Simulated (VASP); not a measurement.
# Ni (Im-3m) in VASP: notebook, part 2 of 2

VASP 6.6.1. Earlier steps stand in the parts before.

## 3. Single point, BLYP (volume scaled by 0.88)

The input, INCAR:

```
PREC     = Accurate       # precision mode
ENCUT    = 520            # plane-wave cutoff, eV
EDIFF    = 1E-6           # SCF threshold, eV
ISMEAR   = -1             # smearing method
SIGMA    = 0.1            # smearing width, eV
LREAL    = False          # projectors in reciprocal space
LASPH    = True           # aspherical terms in the spheres
NELM     = 100            # most SCF steps
ALGO     = Normal         # electronic algorithm
ISIF     = 2              # what is computed and relaxed
LWAVE    = False          # write WAVECAR
LCHARG   = True           # write CHGCAR
GGA      = B5             # functional
ALDAX    = 1.0          
AGGAX    = 1.0          
AGGAC    = 1.0          
ALDAC    = 0.0          
LELF     = True           # ELF
LVHAR    = True         
NBANDS   = 11             # bands
```

The input, KPOINTS:

```
Automatic mesh
0
Gamma
  17 17 17
```

The input, POSCAR:

```
Ni
1.0
   -1.3621722397      1.3621722397      1.3621722397
    1.3621722397     -1.3621722397      1.3621722397
    1.3621722397      1.3621722397     -1.3621722397
Ni
1
Direct
    0.0000000000      0.0000000000      0.0000000000
```

Potentials or basis: VASP PAW PBE potentials, release 64 (Ni).

Command:

```bash
cat potpaw_PBE.64/Ni/POTCAR > POTCAR
mpirun -np 1 vasp_std > vasp.out
```

OUTCAR:

```text
PREC = Accurate
   ENCUT = 520
   EDIFF = 1E-6
   ISMEAR = -1
   LREAL = False
   LASPH = True
   NELM = 100
   ISIF = 2
   GGA = B5

 ion  position               nearest neighbor table
   1  0.000  0.000  0.000-

  LATTYP: Found a body centered cubic cell.
 ALAT       =     2.7243444794

  Lattice vectors:

 A1 = (  -1.3621722397,   1.3621722397,   1.3621722397)
 A2 = (   1.3621722397,  -1.3621722397,   1.3621722397)
 A3 = (   1.3621722397,   1.3621722397,  -1.3621722397)

Analysis of symmetry for initial positions (statically):
=====================================================================
 Subroutine PRICEL returns:
 Original cell was already a primitive cell.

 Routine SETGRP: Setting up the symmetry group for a
 body centered cubic supercell.

 Subroutine GETGRP returns: Found 48 space group operations
 (whereof 48 operations were pure point group operations)
 out of a pool of 48 trial point group operations.

The static configuration has the point symmetry O_h .

[... 155 lines left out ...]

  energy without entropy =       -4.37017737  energy(sigma->0) =       -4.39990006

 E-fermi :  10.7436     XC(G=0): -13.0927

 val. band max:       10.7341529752   @ k =  -0.3529   0.4706   0.2353
 cond. band min:      10.7590465470   @ k =  -0.4118   0.4118   0.4118
 fundamental gap:      0.0248935717
 Fermi energy:        10.7436413379

 k-point     1 :       0.0000    0.0000    0.0000
  band No.  band energies     occupation
      1       1.5567      2.00000
      2       8.6211      2.00000
      3       8.6211      2.00000
      4       8.6211      2.00000
      5      10.0827      1.99731
      6      10.0827      1.99731
      7      38.3377      0.00000
      8      38.3377      0.00000
      9      38.3377      0.00000
     10      43.7673      0.00000
     11      43.7673      0.00000
[... 309 lines left out ...]
 k-point    24 :       0.1765    0.1765    0.0000
  band No.  band energies     occupation
      1       5.0679      2.00000
      2       8.0274      2.00000
      3       8.1090      2.00000
      4       9.7577      1.99990
      5      10.2448      1.98646
      6      10.6310      1.51044
      7      27.0774      0.00000
      8      27.8677      0.00000
      9      33.7132      0.00000
     10      38.7966      0.00000
     11      42.3354      0.00000

 [... further k-points ...]
[... 5 lines left out ...]
  --------------------------------------------------------------------------------------
  -------------------------------------------------------------------------------------
  Total        1.8344300      1.8344300      1.8344300      0.0000000      0.0000000     -0.0000000
  in kB      290.7071060    290.7071060    290.7071060      0.0000000      0.0000000     -0.0000000
  external PRESSURE =     290.7071060 kB  Pullay stress =       0.0000000 kB

 VOLUME and BASIS-vectors are now :
 -----------------------------------------------------------------------------
  energy-cutoff  :      520.00
  volume of cell :       10.11
      direct lattice vectors                 reciprocal lattice vectors
    -1.362172240  1.362172240  1.362172240     0.000000000  0.367060776  0.367060776
     1.362172240 -1.362172240  1.362172240     0.367060776  0.000000000  0.367060776
     1.362172240  1.362172240 -1.362172240     0.367060776  0.367060776  0.000000000

 POSITION                                       TOTAL-FORCE (eV/Angst)
 -----------------------------------------------------------------------------------
      0.00000      0.00000      0.00000        -0.000000      0.000000     -0.000000
 -----------------------------------------------------------------------------------
    total drift:                                0.000000      0.000000      0.000000

  FREE ENERGIE OF THE ION-ELECTRON SYSTEM (eV)
  ---------------------------------------------------
  free  energy   TOTEN  =        -4.4296227535 eV

  energy  without entropy=       -4.3701773692  energy(sigma->0) =       -4.39990006
```

OSZICAR:

```text
N       E                     dE             d eps       ncg     rms          rms(c)
DAV:   1     0.313275609684E+02    0.31328E+02   -0.49352E+03  3732   0.126E+03
DAV:   2    -0.428935948545E+01   -0.35617E+02   -0.33950E+02  3735   0.178E+02
DAV:   3    -0.527787853619E+01   -0.98852E+00   -0.97445E+00  4074   0.343E+01
DAV:   4    -0.528664670801E+01   -0.87682E-02   -0.87658E-02  4181   0.286E+00
DAV:   5    -0.528684015285E+01   -0.19344E-03   -0.19344E-03  4155   0.395E-01    0.964E+00
DAV:   6    -0.466083404960E+01    0.62601E+00   -0.10471E+01  4394   0.466E+01    0.468E+00
DAV:   7    -0.444931587470E+01    0.21152E+00   -0.16260E+00  4305   0.175E+01    0.197E+00
DAV:   8    -0.443090521238E+01    0.18411E-01   -0.23929E-02  5015   0.148E+00    0.458E-01
DAV:   9    -0.442960893642E+01    0.12963E-02   -0.10409E-03  5184   0.247E-01    0.530E-02
DAV:  10    -0.442962550935E+01   -0.16573E-04   -0.28360E-05  5146   0.385E-02    0.235E-02
DAV:  11    -0.442962272040E+01    0.27889E-05   -0.24181E-06  2723   0.197E-02    0.240E-03
DAV:  12    -0.442962275350E+01   -0.33100E-07   -0.65989E-08  2049   0.250E-03
   1 F= -.44296228E+01 E0= -.43999001E+01  d E =-.594454E-01
```

Wall time 32 s (1 thread of Intel Xeon 8259CL, shared host); peak memory 0.13 GiB.

What came out:

| Quantity | Value |
| --- | --- |
| Free energy | -4.4296 eV |
| Pressure | 29.1 GPa |
| Band gap on the k mesh | zero (band 5 reaches 11.16 eV, above the bottom of band 6 at 10.01 eV) |

Caveat: the PAW data sets were made with another functional, which shifts forces and pressure a little; the run has no spin polarisation. Spin polarisation is off, so any magnetic state and its effect on volume and gap are missing.

## 4. Single point, BLYP (volume scaled by 0.92)

The input, INCAR:

```
SYSTEM = Ni
  PREC = Accurate
  ENCUT = 520
  EDIFF = 1E-6
  ISMEAR = -1
  SIGMA = 0.1
  LREAL = .FALSE.
  LASPH = .TRUE.
  NELM = 60
  ALGO = Normal
  ISIF = 2
  LWAVE = .FALSE.
  LCHARG = .FALSE.
  GGA = B5
  ALDAX = 1.0
  AGGAX = 1.0
  AGGAC = 1.0
  ALDAC = 0.0
  NBANDS = 11
```

The input, KPOINTS:

```
regular mesh
0
G
  17 17 17
  0 0 0
```

The input, POSCAR:

```
Ni
1.0
   -1.3825061665      1.3825061665      1.3825061665
    1.3825061665     -1.3825061665      1.3825061665
    1.3825061665      1.3825061665     -1.3825061665
Ni
1
Direct
    0.0000000000      0.0000000000      0.0000000000
```

Command:

```bash
cat potpaw_PBE.64/Ni/POTCAR > POTCAR
mpirun -np 1 vasp_std > vasp.out
```

Wall time 32 s (1 thread of Intel Xeon 8259CL, shared host); peak memory 0.14 GiB.

The run converged. Its results:

* Free energy: -4.4952 eV
* Pressure: 17.0 GPa
* Band gap on the k mesh: zero (band 5 reaches 10.45 eV, above the bottom of band 6 at 9.39 eV)

Levels at points of the mesh, in eV from the Fermi level:
| k point | band 1 | band 2 | band 3 | band 4 | band 5 | band 6 | band 7 | band 8 | band 9 | band 10 |
| --- | --- | --- | --- | --- | --- | --- | --- | --- | --- | --- |
| (0.00, 0.00, 0.00) | -8.87 | -1.99 | -1.99 | -1.99 | -0.62 | -0.62 | 27.14 | 27.14 | 27.14 | 32.24 |

Caveat: the PAW data sets were made with another functional, which shifts forces and pressure a little; the run has no spin polarisation. Spin polarisation is off, so any magnetic state and its effect on volume and gap are missing.

## 5. Single point, BLYP (volume scaled by 0.96)

The input, INCAR:

```
SYSTEM = Ni
PREC = Accurate
ENCUT = 520
EDIFF = 1E-6
ISMEAR = -1
SIGMA = 0.1
LREAL = .False.
LASPH = .True.
NELM = 80
ALGO = Normal
ISIF = 2
LWAVE = .False.
LCHARG = .True.
GGA = B5
ALDAX = 1.0
AGGAX = 1.0
AGGAC = 1.0
ALDAC = 0.0
LELF = .True.
LVHAR = .True.
NBANDS = 11
```

The input, KPOINTS:

```
regular mesh
0
Gamma
  17 17 17
  0 0 0
```

The input, POSCAR:

```
Ni
1.0
   -1.4022589233      1.4022589233      1.4022589233
    1.4022589233     -1.4022589233      1.4022589233
    1.4022589233      1.4022589233     -1.4022589233
Ni
1
Direct
    0.0000000000      0.0000000000      0.0000000000
```

Command:

```bash
cat potpaw_PBE.64/Ni/POTCAR > POTCAR
mpirun -np 1 vasp_std > vasp.out
```

It took 30 s on 1 thread of Intel Xeon 8259CL, shared host; peak memory 0.13 GiB.

The run converged. Its results:

```yaml
Free_energy: -4.5300 eV
Pressure: 7.6 GPa
Band_gap_on_the_k_mesh: zero (band 5 reaches 9.82 eV, above the bottom of band 6 at 8.81 eV)
```

Levels at points of the mesh, in eV from the Fermi level:
| k point | band 3 | band 4 | band 5 | band 6 | band 7 | band 8 |
| --- | --- | --- | --- | --- | --- | --- |
| (0.00, 0.00, 0.00) | -1.88 | -1.88 | -0.58 | -0.58 | 26.70 | 26.70 |

Caveat: the PAW data sets were made with another functional, which shifts forces and pressure a little; the run has no spin polarisation. Spin polarisation is off, so any magnetic state and its effect on volume and gap are missing.

## 6. Single point, BLYP

Changes to INCAR since step 5:

```diff
@@ -3,3 +3,3 @@
 ENCUT = 520
-EDIFF = 1E-6
+EDIFF = 1E-7
 ISMEAR = -1
```

KPOINTS is that of step 5.

The input, POSCAR:

```
Ni
1.0
   -1.4214703369      1.4214703369      1.4214703369
    1.4214703369     -1.4214703369      1.4214703369
    1.4214703369      1.4214703369     -1.4214703369
Ni
1
Direct
    0.0000000000      0.0000000000      0.0000000000
```

Potentials or basis: VASP PAW PBE potentials, release 64 (Ni).

Command:

```bash
cat potpaw_PBE.64/Ni/POTCAR > POTCAR
mpirun -np 1 vasp_std > vasp.out
```

Run time: 26 s. Hardware: 1 thread of Intel Xeon 8259CL, shared host; peak memory 0.13 GiB.

Results (log left out):

```
Free energy            : -4.5407 eV
Pressure               : 0.1 GPa
Band gap on the k mesh : zero (band 5 reaches 9.23 eV, above the bottom of band 6 at 8.28 eV)
```

Levels at points of the mesh, in eV from the Fermi level:
| k point | band 3 | band 4 | band 5 | band 6 | band 7 | band 8 |
| --- | --- | --- | --- | --- | --- | --- |
| (0.00, 0.00, 0.00) | -1.77 | -1.77 | -0.55 | -0.55 | 26.28 | 26.28 |

Caveat: the PAW data sets were made with another functional, which shifts forces and pressure a little; the run has no spin polarisation.

## 7. The runs side by side

```csv
cell,k mesh,gap on the mesh (eV),pressure (GPa)
"a = 2.462 Å, angles 109.5°, 1 atom",16 × 16 × 16,none,0.2
"a = 2.359 Å, angles 109.5°, 1 atom",17 × 17 × 17,none,29.1
"a = 2.395 Å, angles 109.5°, 1 atom",17 × 17 × 17,none,17.0
"a = 2.429 Å, angles 109.5°, 1 atom",17 × 17 × 17,none,7.6
"a = 2.462 Å, angles 109.5°, 1 atom",17 × 17 × 17,none,0.1
```

Alike in all rows: task single point; level BLYP; potentials or basis VASP PAW PBE potentials, release 64 (Ni); no spin polarisation; cutoff (eV) 520; smearing fermi-dirac 0.1 eV.

Caveats: the PAW data sets were made with another functional, which shifts forces and pressure a little; the run has no spin polarisation.

Absolute energies hang on the potentials; compare differences alone.
